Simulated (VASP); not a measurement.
# Ir16CO in VASP: single point with PBE+D3(BJ)

Aim: the single point of Ir16CO with PBE+D3(BJ).

Program: VASP 6.6.1. These are calculated values, not measurements. Logs are shortened: lines on timing, memory, paths and dates and some standing lists are left out, and cuts for length are marked.

**1. The cell of the first run**

The cell holds a slab with vacuum, 18 atoms: a = 5.431 Å, b = 5.431 Å, c = 26.802 Å, α = 90.00°, β = 90.00°, γ = 120.00°.

**2. Single point, PBE+D3(BJ)**

INCAR reads:

```
PREC = Accurate
ENCUT = 520
EDIFF = 1E-6
ISMEAR = 0
SIGMA = 0.1
LREAL = F
LASPH = T
NELM = 120
ALGO = Normal
ISIF = 2
LWAVE = F
LCHARG = F
LDIPOL = T
IDIPOL = 3
DIPOL = 0.5 0.5 0.463
GGA = PE
IVDW = 12
NBANDS = 92
GGA_COMPAT = F
NELMDL = -8
```

KPOINTS reads:

```
regular mesh
0
Gamma
  6 6 1
```

POSCAR reads:

```
Ir16CO
1.0
    5.4313532987      0.0000000000      0.0000000000
   -2.7156766493      4.7036899336      0.0000000000
    0.0000000000      0.0000000000     26.8020220973
Ir C O
16 1 1
Direct
    0.3333333334      0.1666666667      0.3171402504
    0.3333333334      0.6666666667      0.3171402504
    0.8333333333      0.1666666667      0.3171402504
    0.8333333333      0.6666666667      0.3171402504
    0.6666666667      0.3333333333      0.3998706016
    0.6666666667      0.8333333333      0.3998706016
    0.1666666667      0.3333333333      0.3998706016
    0.1666666667      0.8333333333      0.3998706016
    0.0001288014      0.5000014187      0.4813527416
    0.0000093125      0.0000186250      0.4818698523
    0.4998726172      0.5000014187      0.4813527416
    0.4986425872     -0.0027148257      0.4809905722
    0.3384248534      0.6768497068      0.5622520561
    0.3390574379      0.1720945261      0.5664154845
    0.8305453556      0.6610907113      0.5631816025
    0.8330370882      0.1720945261      0.5664154845
    0.0799612500      0.1599225000      0.6227536948
    0.0759376633      0.1518753266      0.6667164569
```

Potentials or basis: VASP PAW PBE potentials, release 64 (Ir, C, O).

On the command line:

```bash
$ cat potpaw_PBE.64/Ir/POTCAR potpaw_PBE.64/C/POTCAR potpaw_PBE.64/O/POTCAR > POTCAR
$ mpirun -np 1 vasp_std > vasp.out
```

OUTCAR:

```text
PREC = Accurate
   ENCUT = 520
   EDIFF = 1E-6
   ISMEAR = 0
   LREAL = F
   LASPH = T
   NELM = 120
   ISIF = 2
   GGA = PE
   IVDW = 12
   NELMDL = -8
 IVDW          = 12

 ion  position               nearest neighbor table
   1  0.333  0.167  0.317-   3 2.72   4 2.72   2 2.72   2 2.72   4 2.72   3 2.72   7 2.72   5 2.72
                             8 2.72
   2  0.333  0.667  0.317-   4 2.72   3 2.72   1 2.72   1 2.72   3 2.72   4 2.72   8 2.72   6 2.72
                             7 2.72
   3  0.833  0.167  0.317-   1 2.72   2 2.72   4 2.72   4 2.72   2 2.72   1 2.72   5 2.72   6 2.72
                             7 2.72
   4  0.833  0.667  0.317-   2 2.72   1 2.72   3 2.72   3 2.72   1 2.72   2 2.72   6 2.72   5 2.72
                             8 2.72
   5  0.667  0.333  0.400-  12 2.69   9 2.69  11 2.69   6 2.72   6 2.72   7 2.72   7 2.72   8 2.72
                             8 2.72   3 2.72   1 2.72   4 2.72
   6  0.667  0.833  0.400-  12 2.68  11 2.69  10 2.70   5 2.72   5 2.72   8 2.72   8 2.72   7 2.72
                             7 2.72   4 2.72   2 2.72   3 2.72
   7  0.167  0.333  0.400-  11 2.69   9 2.69  10 2.70   8 2.72   8 2.72   5 2.72   5 2.72   6 2.72
                             6 2.72   1 2.72   2 2.72   3 2.72
   8  0.167  0.833  0.400-  12 2.68   9 2.69  10 2.70   7 2.72   7 2.72   6 2.72   6 2.72   5 2.72
                             5 2.72   2 2.72   1 2.72   4 2.72
   9  0.000  0.500  0.481-   7 2.69   8 2.69   5 2.69  15 2.69  13 2.69  12 2.70  11 2.71  10 2.72
                            10 2.72  11 2.72  12 2.73  16 2.75
  10  0.000  0.000  0.482-   7 2.70   6 2.70   8 2.70  15 2.70  11 2.72   9 2.72  12 2.72  12 2.72
                             9 2.72  11 2.72  16 2.77  14 2.77
  11  0.500  0.500  0.481-   7 2.69   6 2.69   5 2.69  15 2.69  13 2.69  12 2.70   9 2.71  10 2.72
                            10 2.72   9 2.72  12 2.73  14 2.75
  12  0.499  0.997  0.481-  13 2.65   6 2.68   8 2.68   5 2.69  11 2.70   9 2.70  10 2.72  10 2.72
                             9 2.73  11 2.73  16 2.78  14 2.78
  13  0.338  0.677  0.562-  12 2.65  11 2.69   9 2.69  14 2.69  16 2.69  15 2.72  15 2.72  14 2.75
                            16 2.75
  14  0.339  0.172  0.566-  17 2.04  15 2.66  16 2.68  13 2.69  13 2.75  16 2.75  11 2.75  15 2.77
                            10 2.77  12 2.78
  15  0.831  0.661  0.563-  14 2.66  16 2.66   9 2.69  11 2.69  10 2.70  13 2.72  13 2.72  16 2.77
                            14 2.77
  16  0.833  0.172  0.566-  17 2.04  15 2.66  14 2.68  13 2.69  13 2.75  14 2.75   9 2.75  15 2.77
                            10 2.77  12 2.78
  17  0.080  0.160  0.623-  18 1.18  16 2.04  14 2.04
  18  0.076  0.152  0.667-  17 1.18

  LATTYP: Found a hexagonal cell.
 ALAT       =     5.4313532987
 C/A-ratio  =     4.9346858183

  Lattice vectors:

 A1 = (   5.4313532987,   0.0000000000,   0.0000000000)
 A2 = (  -2.7156766493,   4.7036899336,   0.0000000000)
 A3 = (   0.0000000000,   0.0000000000,  26.8020220973)

Analysis of symmetry for initial positions (statically):
=====================================================================
 Subroutine PRICEL returns:
 Original cell was already a primitive cell.

 Routine SETGRP: Setting up the symmetry group for a
 hexagonal supercell.

 Subroutine GETGRP returns: Found  2 space group operations
 (whereof  2 operations were pure point group operations)
 out of a pool of 24 trial point group operations.

The static configuration has the point symmetry C_1h.

Analysis of symmetry for dynamics (positions and initial velocities):
=====================================================================
 Subroutine PRICEL returns:
 Original cell was already a primitive cell.

 Routine SETGRP: Setting up the symmetry group for a
 hexagonal supercell.

 Subroutine GETGRP returns: Found  2 space group operations
 (whereof  2 operations were pure point group operations)
 out of a pool of 24 trial point group operations.

The dynamic configuration has the point symmetry C_1h.

 Subroutine INISYM returns: Found  2 space group operations
 (whereof  2 operations are pure point group operations),
 and found     1 'primitive' translations

----------------------------------------------------------------------------------------

                                     Primitive cell

  volume of cell :     684.7220

  direct lattice vectors                    reciprocal lattice vectors
     5.431353299  0.000000000  0.000000000     0.184116176  0.106299524  0.000000000
    -2.715676649  4.703689934  0.000000000     0.000000000  0.212599048  0.000000000
[... 68 lines left out ...]
 ===========================================

 Found     13 irreducible k-points:

 Following reciprocal coordinates:
            Coordinates               Weight
  0.000000  0.000000  0.000000      1.000000
  0.166667 -0.000000  0.000000      4.000000
  0.000000  0.166667  0.000000      2.000000
  0.333333  0.000000  0.000000      4.000000
  0.000000  0.333333  0.000000      2.000000
  0.500000 -0.000000  0.000000      2.000000
  0.000000  0.500000  0.000000      1.000000
  0.166667  0.166667  0.000000      4.000000
 -0.333333  0.166667  0.000000      2.000000
  0.333333  0.166667  0.000000      4.000000
 -0.166667  0.500000  0.000000      4.000000
  0.500000  0.333333  0.000000      4.000000
  0.333333  0.333333  0.000000      2.000000
   k-points           NKPTS =     13   k-points in BZ     NKDIM =     13   number of bands    NBANDS=     92
   number of dos      NEDOS =    301   number of ions     NIONS =     18
   total plane-waves  NPLWV = 320000
   dimension x,y,z NGX =    40 NGY =   40 NGZ =  200
   dimension x,y,z NGXF=    80 NGYF=   80 NGZF=  400
   ions per type =              16   1   1
   NGX,Y,Z   is equivalent  to a cutoff of  12.24, 12.24, 12.41 a.u.
   NGXF,Y,Z  is equivalent  to a cutoff of  24.49, 24.49, 24.81 a.u.
 SYSTEM =  unknown system
   PREC   = accura    normal or accurate (medium, high low for compatibility)
   ISTART =      0    job   : 0-new  1-cont  2-samecut
   ICHARG =      2    charge: 1-file 2-atom 10-const
   ISPIN  =      1    spin polarized calculation?
   LNONCOLLINEAR =      F non collinear calculations
   LSORBIT =      F    spin-orbit coupling
   LASPH  =      T    aspherical Exc in radial PAW
   ENCUT  =  520.0 eV  38.22 Ry    6.18 a.u.  10.10 10.10 49.83*2*pi/ulx,y,z
   NELM   =    120;   NELMIN=  2; NELMDL= -8     # of ELM steps
   EDIFF  = 0.1E-05   stopping-criterion for ELM
   LREAL  =      F    real-space projection
   EDIFFG = 0.1E-04   stopping-criterion for IOM
   NSW    =      0    number of steps for IOM
   IBRION =     -1    ionic relax: 0-MD 1-quasi-New 2-CG
   NFREE  =      0    steps in history (QN), initial steepest desc. (CG)
   ISIF   =      2    stress and relaxation
   ISYM   =      2    0-nonsym 1-usesym 2-fastsym
   POTIM  = 0.5000    time-step for ionic-motion
   TEBEG  =    0.0;   TEEND  =   0.0 temperature during run
   PSTRESS=    0.0 pullay stress
   NELECT =     154.0000    total number of electrons
   NUPDOWN=      -1.0000    fix difference up-down
   EMIN   =  10.00;   EMAX   =-10.00  energy-range for DOS
   EFERMI =   0.00;   METHOD = LEGACY
   ISMEAR =     0;   SIGMA  =   0.10  broadening in eV -4-tet -1-fermi 0-gaus
   EFERMI_NEDOS =   21; number of points for ismear=-14 and -15
   IALGO  =     38    algorithm
   IMIX   =      4    mixing-type and parameters
     AMIX     =   0.40;   BMIX     =  1.00
     AMIX_MAG =   1.60;   BMIX_MAG =  1.00
  volume/ion in A,a.u.               =      38.04       256.71
  Fermi-wavevector in a.u.,A,eV,Ry     =   0.995582  1.881377 13.485866  0.991183
  Thomas-Fermi vector in A             =   2.127612
   LORBIT       =      0    0 simple, 1 ext, 2 COOP (PROOUT), +10 PAW based schemes
   GGA     = PE    functional components
   LHFCALC =     F    Hartree Fock is set to
   AEXX    =    0.0000 exact exchange contribution
   IVDW    =    12    specifies the selected vdW correction
   LEPSILON=     F    determine dielectric tensor
   LRPA    =     F    only Hartree local field effects (RPA)
 non-spin polarized calculation
 Gauss-broadening in eV      SIGMA  =   0.10
  energy-cutoff  :      520.00
  volume of cell :      684.72
 maximum number of plane-waves:     18498
   NGX = 21   NGY = 21   NGZ = 99

 dipolmoment           0.000000      0.000000     -0.532040 electrons x Angstroem

 number of electron     154.0000010 magnetization

 dipolmoment           0.000000      0.000000      0.131901 electrons x Angstroem

 Free energy of the ion-electron system (eV)
  ---------------------------------------------------
  ext. energy  EPLUGINS =         0.00000000
  ---------------------------------------------------
  free energy    TOTEN  =      -150.85909589 eV

  energy without entropy =     -150.77265489  energy(sigma->0) =     -150.81587539

 E-fermi :  -0.3065     XC(G=0):  -5.6526

 val. band max:       -0.3142394565   @ k =   0.3333   0.3333   0.0000
 cond. band min:      -0.2915549256   @ k =   0.0000   0.3333   0.0000
 fundamental gap:      0.0226845309
 Fermi energy:        -0.3065121126

 k-point     1 :       0.0000    0.0000    0.0000
  band No.  band energies     occupation
      1     -22.7917      2.00000
      2     -11.2264      2.00000
      3     -10.5419      2.00000
      4      -9.1153      2.00000
      5      -8.1246      2.00000
      6      -8.0037      2.00000
[... 1185 lines left out ...]
     88       0.1116      0.00000
     89       0.1831      0.00000
 [bands above 89 left out]

------------------------ aborting loop because EDIFF is reached ----------------------------------------

 vacuum level on the upper side and lower side of the slab       (xc-potential included)         0.244        -0.688

 Edisp (eV)   -9.02368

 E8    (eV) :    -4.3163

  FORCE on cell =-STRESS in cart. coord.  units (eV):
  Direction    XX          YY          ZZ          XY          YZ          ZX
  --------------------------------------------------------------------------------------
  -------------------------------------------------------------------------------------
  Total     -11.99403   -10.36251    -1.41254    -0.00000    -0.05458    -0.00000
  in kB     -28.06475   -24.24719    -3.30519    -0.00000    -0.12770    -0.00000
  external pressure =      -18.54 kB  Pullay stress =        0.00 kB

 VOLUME and BASIS-vectors are now :
 -----------------------------------------------------------------------------
  energy-cutoff  :      520.00
  volume of cell :      684.72
      direct lattice vectors                 reciprocal lattice vectors
     5.431353299  0.000000000  0.000000000     0.184116176  0.106299524  0.000000000
    -2.715676649  4.703689934  0.000000000     0.000000000  0.212599048  0.000000000
     0.000000000  0.000000000 26.802022097     0.000000000  0.000000000  0.037310618

 POSITION                                       TOTAL-FORCE (eV/Angst)
 -----------------------------------------------------------------------------------
      1.35784      0.78395      8.50000         0.029194     -0.004185      0.284862
      0.00000      3.13579      8.50000        -0.000000     -0.007634      0.234922
      4.07351      0.78395      8.50000        -0.029194     -0.004185      0.284862
      2.71568      3.13579      8.50000         0.000000      0.027662      0.437210
      2.71568      1.56790     10.71734        -0.000000     -0.021243     -0.221318
      1.35784      3.91974     10.71734         0.174174      0.034423     -0.499528
[... 10 lines left out ...]
      0.00000      0.75223     16.69106         0.000000      0.011664     -0.536741
      0.00000      0.71437     17.86935        -0.000000     -0.025146      0.661933
 -----------------------------------------------------------------------------------
    total drift:                               -0.000001     -0.000422     -0.000895

  FREE ENERGIE OF THE ION-ELECTRON SYSTEM (eV)
  ---------------------------------------------------
  free  energy   TOTEN  =      -159.8827772276 eV

  energy  without entropy=     -159.7963362231  energy(sigma->0) =     -159.83955673

 vacuum level on the upper side and lower side of the slab         5.925         4.973
```

Wall time 89 min (1 thread of Oxide Virtual Turin-like, shared host); peak memory 1 GiB.

Results:

```
Free energy                : -159.8828 eV
Largest force              : 0.662 eV/Å
Band gap on the k mesh     : zero (bands 77 and 78 overlap by 1.31 eV)
Dispersion energy per atom : -0.501 eV
```

Forces in eV/Å, atoms in the order of the input:
```
Ir   0.029 -0.004  0.285
Ir   0.000 -0.008  0.235
Ir  -0.029 -0.004  0.285
Ir   0.000  0.028  0.437
Ir   0.000 -0.021 -0.221
Ir   0.174  0.034 -0.500
Ir   0.000 -0.069 -0.183
Ir  -0.174  0.034 -0.500
Ir   0.003 -0.003  0.016
Ir   0.000  0.009  0.017
Ir  -0.003 -0.003  0.016
Ir   0.000  0.007  0.010
Ir   0.000  0.020  0.025
Ir   0.071  0.001 -0.041
Ir   0.000 -0.009  0.033
Ir  -0.071  0.001 -0.041
C    0.000  0.012 -0.537
O    0.000 -0.025  0.662
```

Caveat: spin-orbit coupling is left out, which moves the levels of the heavy elements.

The gap in the log of VASP goes by the Fermi energy; the results here count the filled bands.